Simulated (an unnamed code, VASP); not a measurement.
# Zr3SnSe in VASP and in the unnamed code

```
Zr Sn Se
1.0
     3.19247   -3.23366    0.00000
     3.19247    3.23366    0.00000
     0.00000    0.00000    4.53640
Zr Sn Se
3 1 1
Cartesian
  3.1925 0.0000 2.2682
  1.5962 -1.6168 0.0000
  1.5962 1.6168 0.0000
  3.1925 0.0000 0.0000
  0.0000 0.0000 2.2682
```

Change from the starting cell: species swapped into the KHgF3 type (Cmmm, No. 65).

Alike in both runs: task relaxation of cell and atoms; functional PBE; k mesh 4 × 4 × 4; occupations gaussian, width 0.1 eV; no spin polarisation.

|  | VASP | unnamed code |
| --- | --- | --- |
| version | VASP 6.6.1 | unnamed code |
| potentials or method | VASP PAW PBE potentials, release 64 (Zr_sv, Sn_d, Se), cutoff 600 eV | scalar-relativistic, plane waves, PAW |
| valence electrons in the cell | 56 | 66 |

```tsv
	VASP	unnamed code	unnamed code less VASP
gap on the k mesh at the Fermi level, each at its own relaxed structure (eV)	none	none	-
relaxed volume (Å³/atom)	29.84	29.96	+0.120
relaxed cell length with the largest relative difference (Å)	5.537	5.552	+0.0146
```

A gap of «none» marks a metal or a gap that the smearing closes. VASP's potentials hold 56 valence electrons a cell and the unnamed code's 66, so a difference there can come from the potentials and not from the codes.

Noted on VASP's run: the volume moved by over 15 %.

How long it took:

- unnamed code: 200 s of wall time on 1 thread of an Intel Xeon at 2.7 GHz, started by `dft run input.yaml --threads 1 --pin off --max-ram 2560MiB --backend cpu --events-out ev --progress --plain --runs-dir out`.

Each run was timed once on a host shared with other jobs, which can slow it. The unnamed code's time covers its whole relaxation, of 18 steps. The unnamed code was a development build.
